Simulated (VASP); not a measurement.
# Co (Fm-3m) in VASP: further runs

Runs on Co. Level: PBE. Tasks: single point.

All numbers are computed with VASP 6.6.1; they aren't measurements. Logs are shortened: lines on timing, memory, paths and dates and some standing lists are left out, and cuts for length are marked.

## 1. The cell of the first run

It takes space group Fm-3m (No. 225, cubic). The conventional cell has a = 3.599 Å, b = 3.599 Å, c = 3.599 Å, α = 90.00°, β = 90.00°, γ = 90.00°. Within 3.4 Å of Co (site symmetry m-3m) lie 12 Co at 2.54 Å.

This isn't the form of Co at room conditions, which is hcp.

## 2. Single point, PBE

File INCAR:

```
SYSTEM = Co
ALGO = Normal
EDIFF = 1E-7
ENCUT = 520
GGA = PE
ISIF = 2
ISMEAR = -1
LASPH = .TRUE.
LCHARG = .TRUE.
LELF = .TRUE.
LREAL = .FALSE.
LVHAR = .TRUE.
LWAVE = .FALSE.
NBANDS = 16
NELM = 100
PREC = Accurate
SIGMA = 0.05
```

File KPOINTS:

```
k-points
0
G
  12 12 6
  0 0 0
```

File POSCAR:

```
Co
1.0
    0.0000000000      1.7993500000      1.7993500000
    1.7993500000      0.0000000000      1.7993500000
    3.5987000000      3.5987000000      0.0000000000
Co
2
Direct
    0.0000000000      0.0000000000      0.0000000000
    0.0000000000      0.0000000000      0.5000000000
```

Potentials or basis: VASP PAW PBE potentials, release 64 (Co).

On the command line:

```
> cat potpaw_PBE.64/Co/POTCAR > POTCAR
> mpirun -np 1 vasp_std > vasp.out
```

OUTCAR:

```text
SYSTEM = Co
   EDIFF = 1E-7
   ENCUT = 520
   GGA = PE
   ISIF = 2
   ISMEAR = -1
   LASPH = .TRUE.
   LREAL = .FALSE.
   NELM = 100
   PREC = Accurate

 ion  position               nearest neighbor table
   1  0.000  0.000  0.000-   2 2.54   2 2.54   2 2.54   2 2.54   2 2.54   2 2.54
   2  0.000  0.000  0.500-   1 2.54   1 2.54   1 2.54   1 2.54   1 2.54   1 2.54

  LATTYP: Found a trigonal (rhomboedric) cell.
 ALAT       =     4.4074893687
 COS(alpha) =     0.8333333333

  Lattice vectors:

 A1 = (   3.5987000000,   1.7993500000,  -1.7993500000)
 A2 = (   1.7993500000,   1.7993500000,  -3.5987000000)
 A3 = (   1.7993500000,   3.5987000000,  -1.7993500000)

Analysis of symmetry for initial positions (statically):
=====================================================================
 Subroutine PRICEL returns following result:

  LATTYP: Found a face centered cubic cell.
 ALAT       =     3.5987000000

  Lattice vectors:

 A1 = (   0.0000000000,   1.7993500000,   1.7993500000)
 A2 = (   1.7993500000,   0.0000000000,   1.7993500000)
 A3 = (   1.7993500000,   1.7993500000,   0.0000000000)

   2 primitive cells build up your supercell.

 Routine SETGRP: Setting up the symmetry group for a
 trigonal (rhombohedral) supercell.

 Subroutine GETGRP returns: Found 12 space group operations
 (whereof 12 operations were pure point group operations)
 out of a pool of 12 trial point group operations.

The static configuration has the point symmetry D_3d.

Analysis of symmetry for dynamics (positions and initial velocities):
=====================================================================
 Subroutine PRICEL returns following result:

  LATTYP: Found a face centered cubic cell.
 ALAT       =     3.5987000000

  Lattice vectors:

 A1 = (   0.0000000000,   1.7993500000,   1.7993500000)
 A2 = (   1.7993500000,   0.0000000000,   1.7993500000)
 A3 = (   1.7993500000,   1.7993500000,   0.0000000000)

   2 primitive cells build up your supercell.

 Routine SETGRP: Setting up the symmetry group for a
 trigonal (rhombohedral) supercell.

 Subroutine GETGRP returns: Found 12 space group operations
 (whereof 12 operations were pure point group operations)
 out of a pool of 12 trial point group operations.

The dynamic configuration has the point symmetry D_3d.

 Subroutine INISYM returns: Found 12 space group operations
 (whereof 12 operations are pure point group operations),
 and found     2 'primitive' translations

----------------------------------------------------------------------------------------

                                     Primitive cell

  volume of cell :      11.6514

  direct lattice vectors                    reciprocal lattice vectors
     0.000000000  1.799350000  1.799350000    -0.277878123  0.277878123  0.277878123
     1.799350000  0.000000000  1.799350000     0.277878123 -0.277878123  0.277878123
     1.799350000  1.799350000  0.000000000     0.277878123  0.277878123 -0.277878123

  length of vectors
     2.544665173  2.544665173  2.544665173     0.481299027  0.481299027  0.481299027

  position of ions in fractional coordinates (direct lattice)
     0.000000000  0.000000000  0.000000000

  ion indices of the primitive-cell ions
   primitive index   ion index
                 1           1

----------------------------------------------------------------------------------------

 KPOINTS: k-points

Automatic generation of k-mesh.
 Grid dimensions read from file:
 generate k-points for:   12   12    6

 Generating k-lattice:

  Cartesian coordinates                     Fractional coordinates (reciprocal lattice)
    -0.023156510  0.023156510  0.023156510     0.083333333  0.000000000  0.000000000
     0.023156510 -0.023156510  0.023156510     0.000000000  0.083333333  0.000000000
     0.023156510  0.023156510 -0.023156510     0.000000000  0.000000000  0.166666667

  Length of vectors
     0.040108252  0.040108252  0.040108252

  Shift w.r.t. Gamma in fractional coordinates (k-lattice)
     0.000000000  0.000000000  0.000000000

 -----------------------------------------------------------------------------
|                                                                             |
|           W    W    AA    RRRRR   N    N  II  N    N   GGGG   !!!           |
|           W    W   A  A   R    R  NN   N  II  NN   N  G    G  !!!           |
|           W    W  A    A  R    R  N N  N  II  N N  N  G       !!!           |
|           W WW W  AAAAAA  RRRRR   N  N N  II  N  N N  G  GGG   !            |
|           WW  WW  A    A  R   R   N   NN  II  N   NN  G    G                |
|           W    W  A    A  R    R  N    N  II  N    N   GGGG   !!!           |
|                                                                             |
|     Your reciprocal lattice and k-lattice belong to different lattice       |
|     classes:                                                                |
|                                                                             |
|        The reciprocal lattice is rhombohedral (trigonal),                   |
|        whereas your k-lattice is body-centered cubic.                       |
|                                                                             |
|     Results are often still useful ...                                      |
|                                                                             |
 -----------------------------------------------------------------------------

 Subroutine IBZKPT returns following result:
 ===========================================

 Found     98 irreducible k-points:

 Following reciprocal coordinates:
            Coordinates               Weight
  0.000000  0.000000  0.000000      1.000000
  0.083333  0.000000  0.000000      6.000000
  0.166667  0.000000  0.000000      6.000000
  0.250000  0.000000  0.000000      6.000000
  0.333333  0.000000  0.000000      6.000000
  0.416667  0.000000  0.000000      6.000000
[... 16 lines left out ...]
  0.500000  0.166667  0.000000     12.000000
 -0.416667  0.166667  0.000000     12.000000
 [... further k-points ...]
   k-points           NKPTS =     98   k-points in BZ     NKDIM =     98   number of bands    NBANDS=     16
   number of dos      NEDOS =    301   number of ions     NIONS =      2
   total plane-waves  NPLWV =  16000
   dimension x,y,z NGX =    20 NGY =   20 NGZ =   40
   dimension x,y,z NGXF=    40 NGYF=   40 NGZF=   80
   ions per type =               2
   NGX,Y,Z   is equivalent  to a cutoff of  13.07, 13.07, 13.07 a.u.
   NGXF,Y,Z  is equivalent  to a cutoff of  26.13, 26.13, 26.13 a.u.
 SYSTEM =  Co
   PREC   = accura    normal or accurate (medium, high low for compatibility)
   ISTART =      0    job   : 0-new  1-cont  2-samecut
   ICHARG =      2    charge: 1-file 2-atom 10-const
   ISPIN  =      1    spin polarized calculation?
   LNONCOLLINEAR =      F non collinear calculations
   LSORBIT =      F    spin-orbit coupling
   LASPH  =      T    aspherical Exc in radial PAW
   ENCUT  =  520.0 eV  38.22 Ry    6.18 a.u.   4.73  4.73  9.46*2*pi/ulx,y,z
   NELM   =    100;   NELMIN=  2; NELMDL= -5     # of ELM steps
   EDIFF  = 0.1E-06   stopping-criterion for ELM
   LREAL  =      F    real-space projection
   EDIFFG = 0.1E-05   stopping-criterion for IOM
   NSW    =      0    number of steps for IOM
   IBRION =     -1    ionic relax: 0-MD 1-quasi-New 2-CG
   NFREE  =      0    steps in history (QN), initial steepest desc. (CG)
   ISIF   =      2    stress and relaxation
   ISYM   =      2    0-nonsym 1-usesym 2-fastsym
   POTIM  = 0.5000    time-step for ionic-motion
   TEBEG  =    0.0;   TEEND  =   0.0 temperature during run
   PSTRESS=    0.0 pullay stress
   NELECT =      18.0000    total number of electrons
   NUPDOWN=      -1.0000    fix difference up-down
   EMIN   =  10.00;   EMAX   =-10.00  energy-range for DOS
   EFERMI =   0.00;   METHOD = LEGACY
   ISMEAR =    -1;   SIGMA  =   0.05  broadening in eV -4-tet -1-fermi 0-gaus
   EFERMI_NEDOS =   21; number of points for ismear=-14 and -15
   IALGO  =     38    algorithm
   IMIX   =      4    mixing-type and parameters
     AMIX     =   0.40;   BMIX     =  1.00
     AMIX_MAG =   1.60;   BMIX_MAG =  1.00
  volume/ion in A,a.u.               =      11.65        78.63
  Fermi-wavevector in a.u.,A,eV,Ry     =   1.502093  2.838543 30.698580  2.256282
  Thomas-Fermi vector in A             =   2.613378
   LORBIT       =      0    0 simple, 1 ext, 2 COOP (PROOUT), +10 PAW based schemes
   GGA     = PE    functional components
   LHFCALC =     F    Hartree Fock is set to
   AEXX    =    0.0000 exact exchange contribution
   IVDW    =     0    specifies the selected vdW correction
   LEPSILON=     F    determine dielectric tensor
   LRPA    =     F    only Hartree local field effects (RPA)
 non-spin polarized calculation
  energy-cutoff  :      520.00
  volume of cell :       23.30
 maximum number of plane-waves:       663
   NGX =  9   NGY =  9   NGZ = 19

 number of electron      18.0000010 magnetization

 Free energy of the ion-electron system (eV)
  ---------------------------------------------------
  ext. energy  EPLUGINS =         0.00000000
  ---------------------------------------------------
  free energy    TOTEN  =       -13.47291003 eV

  energy without entropy =      -13.43299763  energy(sigma->0) =      -13.45295383

 E-fermi :   9.0570     XC(G=0): -13.0074

 val. band max:        9.0470625572   @ k =   0.3333   0.0833   0.0000
 cond. band min:       9.0621730876   @ k =   0.3333   0.0000   0.3333
 fundamental gap:      0.0151105304
 Fermi energy:         9.0569500093

 k-point     1 :       0.0000    0.0000    0.0000
  band No.  band energies     occupation
      1       0.7695      2.00000
      2       4.9018      2.00000
      3       7.4122      2.00000
      4       7.4122      2.00000
      5       7.4613      2.00000
      6       7.4613      2.00000
[... 8 lines left out ...]
     15      31.6201      0.00000
     16      33.1313      0.00000
[... 419 lines left out ...]
 k-point    24 :      -0.4167    0.1667    0.0000
  band No.  band energies     occupation
      1       5.4642      2.00000
      2       5.4651      2.00000
      3       5.9205      2.00000
      4       6.9264      2.00000
      5       7.5549      2.00000
      6       7.7942      2.00000
[... 8 lines left out ...]
     15      19.9510      0.00000
     16      23.1977      0.00000

 [... further k-points ...]

------------------------ aborting loop because EDIFF is reached ----------------------------------------

  FORCE on cell =-STRESS in cart. coord.  units (eV):
  Direction    XX          YY          ZZ          XY          YZ          ZX
  --------------------------------------------------------------------------------------
  -------------------------------------------------------------------------------------
  Total       -3.4180321     -3.4180321     -3.4180321      0.0000012     -0.0000012     -0.0000012
  in kB     -235.0064495   -235.0064495   -235.0064495      0.0000830     -0.0000830     -0.0000830
  external PRESSURE =    -235.0064495 kB  Pullay stress =       0.0000000 kB

 VOLUME and BASIS-vectors are now :
 -----------------------------------------------------------------------------
  energy-cutoff  :      520.00
  volume of cell :       23.30
      direct lattice vectors                 reciprocal lattice vectors
     0.000000000  1.799350000  1.799350000    -0.277878123  0.277878123  0.277878123
     1.799350000  0.000000000  1.799350000     0.277878123 -0.277878123  0.277878123
     3.598700000  3.598700000  0.000000000     0.138939061  0.138939061 -0.138939061

 POSITION                                       TOTAL-FORCE (eV/Angst)
 -----------------------------------------------------------------------------------
      0.00000      0.00000      0.00000        -0.000000     -0.000000     -0.000000
      1.79935      1.79935      0.00000         0.000000      0.000000      0.000000
 -----------------------------------------------------------------------------------
    total drift:                               -0.000000     -0.000000      0.000000

  FREE ENERGIE OF THE ION-ELECTRON SYSTEM (eV)
  ---------------------------------------------------
  free  energy   TOTEN  =       -13.4729100326 eV

  energy  without entropy=      -13.4329976314  energy(sigma->0) =      -13.45295383
```

Run time: 19 s. Hardware: 1 thread of Intel Xeon 6975P-C (Granite Rapids), shared host; peak memory 0.16 GiB.

Results:

```yaml
Free_energy: -13.4729 eV
Pressure: -23.5 GPa
Band_gap_on_the_k_mesh: zero (bands 9 and 10 overlap by 0.96 eV)
```

Caveat: the cell stands under tension; the run has no spin polarisation.

## 3. Single point, PBE, collinear spin, ferromagnetic start

File INCAR:

```
SYSTEM = Co
  PREC = Accurate
  ENCUT = 520
  EDIFF = 1E-6
  ISMEAR = -1
  SIGMA = 0.05
  LREAL = .False.
  LASPH = .True.
  NELM = 150
  ALGO = Normal
  ISIF = 2
  LWAVE = .False.
  LCHARG = .False.
  ISPIN = 2
  MAGMOM = 3 3
  LORBIT = 11
  LMAXMIX = 4
  GGA = PE
  NBANDS = 20
```

File KPOINTS:

```
regular mesh
0
Gamma
  12 12 6
  0 0 0
```

POSCAR is that of step 2.

Potentials or basis: VASP PAW PBE potentials, release 64 (Co).

On the command line:

```
> cat potpaw_PBE.64/Co/POTCAR > POTCAR
> mpirun -np 1 vasp_std > vasp.out
```

OUTCAR:

```text
SYSTEM = Co
   PREC = Accurate
   ENCUT = 520
   EDIFF = 1E-6
   ISMEAR = -1
   LREAL = .False.
   LASPH = .True.
   NELM = 150
   ISIF = 2
   ISPIN = 2
   LORBIT = 11
   GGA = PE

 ion  position               nearest neighbor table
   1  0.000  0.000  0.000-   2 2.54   2 2.54   2 2.54   2 2.54   2 2.54   2 2.54
   2  0.000  0.000  0.500-   1 2.54   1 2.54   1 2.54   1 2.54   1 2.54   1 2.54

  LATTYP: Found a trigonal (rhomboedric) cell.
 ALAT       =     4.4074893687
 COS(alpha) =     0.8333333333

  Lattice vectors:

 A1 = (   3.5987000000,   1.7993500000,  -1.7993500000)
 A2 = (   1.7993500000,   1.7993500000,  -3.5987000000)
 A3 = (   1.7993500000,   3.5987000000,  -1.7993500000)

Analysis of symmetry for initial positions (statically):
=====================================================================
 Subroutine PRICEL returns following result:

  LATTYP: Found a face centered cubic cell.
 ALAT       =     3.5987000000
[... 12 lines left out ...]
 Subroutine GETGRP returns: Found 12 space group operations
 (whereof 12 operations were pure point group operations)
 out of a pool of 12 trial point group operations.

The static configuration has the point symmetry D_3d.

Analysis of symmetry for dynamics (positions and initial velocities):
=====================================================================
 Subroutine PRICEL returns following result:

  LATTYP: Found a face centered cubic cell.
 ALAT       =     3.5987000000
[... 12 lines left out ...]
 Subroutine GETGRP returns: Found 12 space group operations
 (whereof 12 operations were pure point group operations)
 out of a pool of 12 trial point group operations.

The dynamic configuration has the point symmetry D_3d.

Analysis of structural, dynamic, and magnetic symmetry:
=====================================================================
 Subroutine PRICEL returns following result:

  LATTYP: Found a face centered cubic cell.
 ALAT       =     3.5987000000
[... 12 lines left out ...]
 Subroutine GETGRP returns: Found 12 space group operations
[... 162 lines left out ...]
  ---------------------------------------------------
  free energy    TOTEN  =       -13.98931371 eV

  energy without entropy =      -13.96991731  energy(sigma->0) =      -13.97961551

 E-fermi :   9.3959     XC(G=0): -12.9914

 val. band max:        9.3458735678   @ k =   0.5000   0.2500   0.0000
 cond. band min:       9.4187339133   @ k =  -0.2500   0.3333   0.1667
 fundamental gap:      0.0728603455
 Fermi energy:         9.3958730102

 spin component 1

 k-point     1 :       0.0000    0.0000    0.0000
  band No.  band energies     occupation
      1       0.7763      1.00000
      2       4.4737      1.00000
      3       6.5945      1.00000
      4       6.5945      1.00000
      5       6.7400      1.00000
      6       6.7400      1.00000
[... 541 lines left out ...]
     19      31.0645      0.00000
     20      31.4738      0.00000

 [... further k-points ...]

 spin component 2

 k-point     1 :       0.0000    0.0000    0.0000
  band No.  band energies     occupation
      1       0.7839      1.00000
      2       5.4154      1.00000
      3       8.3664      1.00000
      4       8.3664      1.00000
      5       8.3664      1.00000
      6       8.3875      1.00000
[... 541 lines left out ...]
     19      31.1233      0.00000
     20      31.7060      0.00000

 [... further k-points ...]

------------------------ aborting loop because EDIFF is reached ----------------------------------------

  FORCE on cell =-STRESS in cart. coord.  units (eV):
  Direction    XX          YY          ZZ          XY          YZ          ZX
  --------------------------------------------------------------------------------------
  -------------------------------------------------------------------------------------
  Total       -1.6989098     -1.6989098     -1.6989098     -0.0000027      0.0000027      0.0000027
  in kB     -116.8083694   -116.8083694   -116.8083694     -0.0001830      0.0001830      0.0001830
  external PRESSURE =    -116.8083694 kB  Pullay stress =       0.0000000 kB

 VOLUME and BASIS-vectors are now :
 -----------------------------------------------------------------------------
  energy-cutoff  :      520.00
  volume of cell :       23.30
      direct lattice vectors                 reciprocal lattice vectors
     0.000000000  1.799350000  1.799350000    -0.277878123  0.277878123  0.277878123
     1.799350000  0.000000000  1.799350000     0.277878123 -0.277878123  0.277878123
     3.598700000  3.598700000  0.000000000     0.138939061  0.138939061 -0.138939061

 POSITION                                       TOTAL-FORCE (eV/Angst)
 -----------------------------------------------------------------------------------
      0.00000      0.00000      0.00000         0.000000      0.000000     -0.000000
      1.79935      1.79935      0.00000        -0.000000     -0.000000      0.000000
 -----------------------------------------------------------------------------------
    total drift:                               -0.000000     -0.000000      0.000000

  FREE ENERGIE OF THE ION-ELECTRON SYSTEM (eV)
  ---------------------------------------------------
  free  energy   TOTEN  =       -13.9893137146 eV

  energy  without entropy=      -13.9699173146  energy(sigma->0) =      -13.97961551

 total charge

# of ion       s       p       d       tot
------------------------------------------
    1        0.463   0.467   7.211   8.141
    2        0.463   0.467   7.211   8.141
--------------------------------------------------
tot          0.926   0.933  14.422  16.282

 magnetization (x)

# of ion       s       p       d       tot
------------------------------------------
    1       -0.011  -0.048   1.805   1.746
    2       -0.011  -0.048   1.805   1.746
--------------------------------------------------
tot         -0.022  -0.096   3.610   3.493
```

Run time: 42 s. Hardware: 1 thread of Intel Xeon 6975P-C (Granite Rapids), shared host; peak memory 0.19 GiB.

What came out:

* Free energy: -13.9893 eV
* Pressure: -11.7 GPa
* Net moment: 3.43 μB per cell
* Site moments: Co +1.75 μB
* Valence electrons inside the program's atomic spheres: Co 8.14

Caveat: the cell stands under tension.
